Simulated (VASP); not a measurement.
A run of VASP 6.6.1:

INCAR

```
SYSTEM = BP
ALGO = Normal
DIPOL = 0.5 0.5 0.500
EDIFF = 1E-6
ENCUT = 420
GGA = PE
GGA_COMPAT = .False.
IDIPOL = 3
ISIF = 2
ISMEAR = 0
LASPH = .True.
LCHARG = .False.
LDIPOL = .True.
LREAL = .False.
LWAVE = .False.
NBANDS = 11
NELM = 120
NELMDL = -8
PREC = Accurate
SIGMA = 0.02
```

The input KPOINTS:

```
k-points
0
Gamma
  12 12 1
  0 0 0
```

The input POSCAR:

```
BP
1.0
    3.0350000000      0.0000000000      0.0000000000
   -1.5175000000      2.6283871005      0.0000000000
    0.0000000000      0.0000000000     28.0000000000
B P
1 1
Direct
    0.3333333333      0.6666666667      0.5153035714
    0.6666666667      0.3333333333      0.4846964286
```

Potentials or basis: VASP PAW PBE potentials, release 64 (B, P).

The run is started by

```console
$ cat potpaw_PBE.64/B/POTCAR potpaw_PBE.64/P/POTCAR > POTCAR
$ mpirun -np 1 vasp_std > vasp.out
```

Hardware: 1 thread of Intel Xeon 8481C, on a shared host.

**Question.** Estimate the wall time of this run.

**Answer.** It took 53 s on 1 thread of Intel Xeon 8481C (shared host), peak memory 0.26 GiB. Counts: scf iterations 26, k points 19.
